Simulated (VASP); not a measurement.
## InPd: single point with PBE

The system is InPd.

```
CELL_PARAMETERS angstrom
3.18958 0.00000 0.00000
0.00000 3.18958 0.00000
0.00000 0.00000 3.53663
ATOMIC_POSITIONS crystal
In 0.99462 0.00000 0.00000
Pd 0.50581 0.50000 0.50000
```

This cell differs from its parent crystal: atoms displaced along a vibrational mode, the cell strained.

- Program: VASP 6.6.1
- Task: single point
- Functional: PBE
- Potentials or basis: VASP PAW PBE potentials, release 64 (In_d, Pd)
- Cutoff: 520 eV
- k mesh: 14 × 14 × 14
- Occupations: gaussian, width 0.15 eV
- Spin: no spin polarisation
- Dipole correction: no
- Further INCAR settings: ALGO = Fast; EDIFF = 1e-06; NBANDS = 18

```
Pressure               : 0.6 GPa
Largest force          : 0.115 eV/Å
Band gap on the k mesh : zero (an odd number of electrons rules out a gap without spin polarisation)
```

Forces on the atoms (eV/Å):
```
In   0.115  0.000  0.000
Pd  -0.115  0.000  0.000
```

Stress tensor (GPa, compression positive):
```
 1.41  0.00  0.00
 0.00  1.45  0.00
 0.00  0.00 -1.01
```

Levels at points of the mesh, in eV from the Fermi level:
```tsv
k point	band 8	band 9	band 10	band 11	band 12	band 13	band 14	band 15	band 16	band 17
(0.00, 0.00, 0.00)	-3.72	-2.29	-2.29	-2.05	2.40	5.10	5.11	7.83	10.99	11.01
(0.50, 0.00, 0.00)	-3.65	-3.57	-2.96	-2.35	-0.79	8.22	8.63	8.97	10.34	10.52
(0.00, 0.50, 0.00)	-3.65	-3.57	-2.96	-2.35	-0.79	8.24	8.63	8.96	10.31	10.52
(0.50, 0.50, 0.00)	-2.84	-2.84	-1.93	-1.92	-1.46	1.63	3.05	8.06	10.22	10.22
(0.00, 0.00, 0.50)	-3.81	-2.98	-2.98	-2.11	-1.78	9.43	9.47	10.18	11.09	11.11
(0.50, 0.00, 0.50)	-2.66	-2.57	-2.48	-2.12	-1.82	1.07	2.14	10.02	11.63	12.02
(0.00, 0.50, 0.50)	-2.67	-2.58	-2.47	-2.12	-1.82	1.08	2.14	10.02	11.63	12.02
(0.50, 0.50, 0.50)	-4.70	-1.85	-1.44	-0.13	3.69	3.75	3.76	3.83	3.92	5.05
```

Wall time 2.3 min on 1 thread of Oxide Virtual Turin-like Processor (shared host), peak memory 0.4 GiB.

Caveat: the cell differs from its parent crystal (atoms displaced along a vibrational mode, the cell strained); spin-orbit coupling is left out, which moves the levels of the heavy elements.
